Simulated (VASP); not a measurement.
Set up this calculation in VASP 6.6.1, as the native input.

| Item | Value |
| --- | --- |
| Task | single point |
| Functional | PBE |
| Dispersion | D3(BJ) |
| Potentials or basis | VASP PAW PBE potentials, release 64 (Zn, O) |
| Cutoff | 520 eV |
| k mesh | 9 × 9 × 1 |
| Occupations | gaussian, width 0.02 eV |
| Spin | no spin polarisation |
| Dipole correction | yes |
| Further INCAR settings | ALGO = Normal; EDIFF = 1e-06; NBANDS = 16; NELMDL = -8 |

The structure of ZnO lies in POSCAR:

```
ZnO
1.0
    3.3170000000      0.0000000000      0.0000000000
   -1.6585000000      2.8726062644      0.0000000000
    0.0000000000      0.0000000000     28.0000000000
Zn O
1 1
Direct
    0.3333333333      0.6666666667      0.5178571429
    0.6666666667      0.3333333333      0.4821428571
```

These files were run (other wordings do the same):

INCAR

```
SYSTEM = ZnO
ALGO = Normal
DIPOL = 0.5 0.5 0.500
EDIFF = 1E-6
ENCUT = 520
GGA = PE
GGA_COMPAT = .FALSE.
IDIPOL = 3
ISIF = 2
ISMEAR = 0
IVDW = 12
LASPH = .TRUE.
LCHARG = .FALSE.
LDIPOL = .TRUE.
LREAL = .FALSE.
LWAVE = .FALSE.
NBANDS = 16
NELM = 120
NELMDL = -8
PREC = Accurate
SIGMA = 0.02
```

KPOINTS

```
k-points
0
G
  9 9 1
  0 0 0
```

Potentials or basis: VASP PAW PBE potentials, release 64 (Zn, O).

Launch:

```bash
$ cat potpaw_PBE.64/Zn/POTCAR potpaw_PBE.64/O/POTCAR > POTCAR
$ mpirun -np 1 vasp_std > vasp.out
```

Results of the run:

```json
{
  "Largest force": "3.934 eV/Å",
  "Band gap on the k mesh": "0.46 eV",
  "Dispersion energy per atom": "-0.077 eV"
}
```

Caveat: semilocal functionals underestimate gaps, and a narrow one can read as zero.

It took 3 min on 1 thread of Intel(R) Xeon(R) Processor (Emerald Rapids), with other jobs on the host, peak memory 0.4 GiB.
